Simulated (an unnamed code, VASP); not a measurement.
**Two plane-wave programs on KB3H8**

```
CELL_PARAMETERS angstrom
3.43126 -3.82651 0.00000
3.43126 3.82651 0.00000
0.00000 0.00000 7.76557
ATOMIC_POSITIONS crystal
K 0.66286 0.33714 0.75000
K 0.33714 0.66286 0.25000
B 0.28198 0.71802 0.63670
B 0.71802 0.28198 0.13670
B 0.71802 0.28198 0.36330
B 0.28198 0.71802 0.86330
B 0.08458 0.91542 0.75000
B 0.91542 0.08458 0.25000
H 0.19724 0.50391 0.58219
H 0.80276 0.49609 0.08219
H 0.50391 0.19724 0.41781
H 0.49609 0.80276 0.91781
H 0.80276 0.49609 0.41781
H 0.19724 0.50391 0.91781
H 0.49609 0.80276 0.58219
H 0.50391 0.19724 0.08219
H 0.13156 0.86844 0.56841
H 0.86844 0.13156 0.06841
H 0.86844 0.13156 0.43159
H 0.13156 0.86844 0.93159
H 0.84965 0.85474 0.75000
H 0.15035 0.14526 0.25000
H 0.85474 0.84965 0.25000
H 0.14526 0.15035 0.75000
```

Alike in both runs: functional LDA; k mesh 4 × 4 × 4; occupations fermi-dirac, width 0.02 eV; no spin polarisation.

The unnamed code relaxed the structure, and its values are those at the end. VASP's run is a single point on that final structure, the one shown.

|  | VASP | unnamed code |
| --- | --- | --- |
| version | VASP 6.6.1 | unnamed code |
| potentials or method | VASP PAW LDA potentials, release 64 (K_sv, B, H) | PAW plane waves |
| plane-wave cutoff (eV) | 520 | 420 |
| valence electrons in the cell | 52 | 52 |

The unnamed code gave:

- gap on the k mesh at the Fermi level (eV): 5.18
- pressure (GPa): 0.0
- rms of the force components (eV/Å): 0.001

Question: Which values does VASP return?

Answer: gap on the k mesh at the Fermi level (eV): 5.18; pressure (GPa): 0.0; rms of the force components (eV/Å): 0.012.

The unnamed code warns that its potentials were made for another functional, while VASP's fit it. LDA's correlation is that of Perdew and Zunger in VASP and of Perdew and Wang (1992) in the unnamed code.

Cost of the runs:

- unnamed code: 13 s of wall time on 6 threads of an Intel Xeon 6975P-C (Granite Rapids), started by `dft run input.yaml --threads 6 --pin off --max-ram 14336MiB --backend cpu --events-out ev --progress --plain --runs-dir out`.

Each time is that of a single run on a host shared with other jobs, which can slow it. The unnamed code's time covers its whole relaxation, of 9 steps. The unnamed code was a development build.
